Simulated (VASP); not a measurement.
Set up this calculation in VASP 6.6.1, as the native input.

| Quantity | Value |
| --- | --- |
| Task | relaxation of cell and atoms |
| Functional | PBE |
| Potentials or basis | VASP PAW PBE potentials, release 64 (Li_sv, Tm_3, H), 4f in core |
| Cutoff | 750 eV |
| k mesh | 4 × 4 × 2 |
| Occupations | gaussian, width 0.1 eV |
| Spin | no spin polarisation |
| Dipole correction | no |
| Further INCAR settings | ALGO = Normal; EDIFF = 1e-07; IBRION = 2; EDIFFG = -0.025; NSW = 80; ISIF = 3 |

The structure of LiTmH4 lies in POSCAR:

```
LiTmH4
1.0
    3.4925646932      0.0176111314     -0.0219980153
    0.0291768907      5.7260459182     -0.0474217785
   -0.0388327673     -0.0505290262      6.0300084085
Li Tm H
2 2 8
Direct
    0.9719354930      0.5337898014      0.0688561573
    0.5364873446      0.4756341737      0.6062947241
    0.0287845604      0.9457649895      0.7066424398
    0.4346276811      0.0855785602      0.1734282338
    0.4730827995      0.1994847076      0.6938094250
   -0.0148346070      0.1183763707      0.4208871838
    0.4833104475      0.8351406753      0.5574773027
    0.0573631612      0.7987740634      0.2022018665
    0.5476431469      0.8432554010      0.8859811092
    0.5438530250      0.4415839270      0.2365202953
   -0.0775037616      0.5803539234      0.7308257589
    0.0152507094      0.1422634068      0.0271104766
```

The input as run:

INCAR

```
SYSTEM = LiTmH4
ALGO = Normal
EDIFF = 1E-7
EDIFFG = -0.025
ENCUT = 750
GGA = PE
GGA_COMPAT = .False.
IBRION = 2
ISIF = 3
ISMEAR = 0
LASPH = .True.
LCHARG = .False.
LMAXMIX = 6
LREAL = .False.
LWAVE = .False.
NELM = 200
NELMIN = 4
NSW = 80
PREC = Accurate
SIGMA = 0.1
```

KPOINTS

```
k-points
0
Gamma
  4 4 2
  0 0 0
```

Potentials or basis: VASP PAW PBE potentials, release 64 (Li_sv, Tm_3, H), 4f in core.

Command:

```bash
$ cat potpaw_PBE.64/Li_sv/POTCAR potpaw_PBE.64/Tm_3/POTCAR potpaw_PBE.64/H/POTCAR > POTCAR
$ mpirun -np 1 vasp_std > vasp.out
```

It gave:

The relaxed volume is 9.91 Å³/atom and the relaxed cell is a = 3.447 Å, b = 5.698 Å, c = 6.057 Å, α = 90.07°, β = 90.01°, γ = 89.95°. The space group after relaxing (to 0.1 Å) is Pmn2_1 (No. 31). The energy gained by relaxing is 176.7 meV/atom and the ionic steps are 24. The pressure after relaxing is 0.0 GPa and the largest force after relaxing is 0.020 eV/Å. The band gap on the k mesh is 2.21 eV (least direct gap 3.09 eV).

Caveat: the k points lie up to 0.52 Å⁻¹ apart in the final cell; spin-orbit coupling is left out, which moves the levels of the heavy elements; the 4f electrons are frozen in the core, so they carry no moment and show no levels.

Wall time 12 min on 1 thread of Intel(R) Xeon(R) 6975P-C (Granite Rapids) (shared host), peak memory 0.36 GiB.
